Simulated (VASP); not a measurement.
A run of VASP 6.6.1:

Contents of INCAR:

```
PREC     = Accurate       # precision mode
ENCUT    = 520            # plane-wave cutoff, eV
EDIFF    = 1E-7           # SCF threshold, eV
ISMEAR   = 0              # smearing method
SIGMA    = 0.1            # smearing width, eV
LREAL    = F              # projectors in reciprocal space
LASPH    = T              # aspherical terms in the spheres
NELM     = 100            # most SCF steps
ALGO     = Normal         # electronic algorithm
ISIF     = 2              # what is computed and relaxed
LWAVE    = F              # write WAVECAR
LCHARG   = F              # write CHGCAR
GGA      = PE             # functional
NBANDS   = 22             # bands
```

File KPOINTS:

```
regular mesh
0
Gamma
  4 4 6
```

Contents of POSCAR:

```
SiSe4
1.0
    4.2768507061     -3.6582508875      0.0000000000
    4.2768507061      3.6582508875      0.0000000000
    0.0000000000      0.0000000000      3.4311612403
Si Se
1 4
Direct
    0.0000000000      0.0000000000      0.0000000000
    0.7607342321      0.2392657679      0.5000000000
    0.2392657679      0.7607342321      0.5000000000
    0.2821153364      0.2821153364      0.0000000000
    0.7178846636      0.7178846636      0.0000000000
```

Potentials or basis: VASP PAW PBE potentials, release 64 (Si, Se).

Command:

```sh
$ cat potpaw_PBE.64/Si/POTCAR potpaw_PBE.64/Se/POTCAR > POTCAR
$ mpirun -np 1 vasp_std > vasp.out
```

Hardware: 1 thread of Oxide Virtual Turin-like Processor, with other jobs on the host.

Q: How long does it take, and how much memory?

A: It took 48 s on 1 thread of Oxide Virtual Turin-like Processor, with other jobs on the host, peak memory 0.19 GiB. Counts: scf iterations 14, k points 28.
